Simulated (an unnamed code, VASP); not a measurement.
# Two plane-wave programs on Ba2SeO

Contents of INCAR:

```
SYSTEM = Ba2SeO
ALGO = Normal
EDIFF = 1E-6
ENCUT = 520
GGA = PE
ISIF = 2
ISMEAR = 0
LASPH = .TRUE.
LCHARG = .TRUE.
LELF = .TRUE.
LREAL = .FALSE.
LVHAR = .TRUE.
LWAVE = .FALSE.
NBANDS = 24
NELM = 60
PREC = Accurate
SIGMA = 0.01
```

KPOINTS

```
k-points
0
G
  6 6 6
  0 0 0
```

The input POSCAR:

```
Ba2SeO
1.0
    2.1619990269      1.2482307202      7.2270529185
   -2.1619990269      1.2482307202      7.2270529185
    0.0000000000     -2.4964614404      7.2270529185
O Se Ba
1 1 2
Direct
    1.0000000000      0.0000000000      0.0000000000
    0.5000000000      0.5000000000      0.5000000000
    0.2630828632      0.2630828632      0.2630828632
    0.7369171368      0.7369171368      0.7369171368
```

Input for the unnamed code:

```yaml
crystal:
  lattice:
    - [2.1619990269, 1.2482307202, 7.2270529185]
    - [-2.1619990269, 1.2482307202, 7.2270529185]
    - [0.0, -2.4964614404, 7.2270529185]
  atoms:
    - { symbol: O, position: [1.0, 0.0, 0.0] }
    - { symbol: Se, position: [0.5, 0.5, 0.5] }
    - { symbol: Ba, position: [0.2630828632, 0.2630828632, 0.2630828632] }
    - { symbol: Ba, position: [0.7369171368, 0.7369171368, 0.7369171368] }
kpoints:
  mp_grid: { grid: [6, 6, 6] }
hamiltonian:
  xc: pbe
scf:
  occupations: { method: fixed }
  n_extra_bands: 5
output:
  forces: true
  stress: true
  eigenvalues: true
```

Alike in both runs: task single point; functional PBE; k mesh 6 × 6 × 6; no spin polarisation.

```csv
,VASP,unnamed code
version,VASP 6.6.1,unnamed code
potentials or method,"VASP PAW PBE potentials, release 64 (O, Se, Ba_sv)","plane waves, PAW"
plane-wave cutoff (eV),520,420
occupations,"gaussian, width 0.01 eV",fixed
valence electrons in the cell,32,42
```

The unnamed code gave:

- gap on the k mesh at the Fermi level (eV): 1.82
- pressure (GPa): -1.3
- traceless stress, the component that is largest in VASP (GPa): -0.05
- rms of the force components (eV/Å): 0.027

Which values does VASP return?

gap on the k mesh at the Fermi level (eV): 1.72; pressure (GPa): -0.6; traceless stress, the component that is largest in VASP (GPa): -0.05; rms of the force components (eV/Å): 0.035.

Atom by atom the forces differ by 0.008 eV/Å (rms over components). VASP's potentials hold 32 valence electrons a cell and the unnamed code's 42, so a difference there can come from the potentials and not from the codes.

Neither program's run includes spin-orbit coupling.

Run times:

- unnamed code: 3.6 s of wall time on 2 threads of an Arm Neoverse V1, started by `dft run input.yaml --threads 2 --pin off --max-ram 2764MiB --backend cpu --events-out ev --progress --plain --runs-dir out`.

Each run was timed once on a shared host, so it is rough. A time includes anything else that the run computed. The unnamed code was a development build.
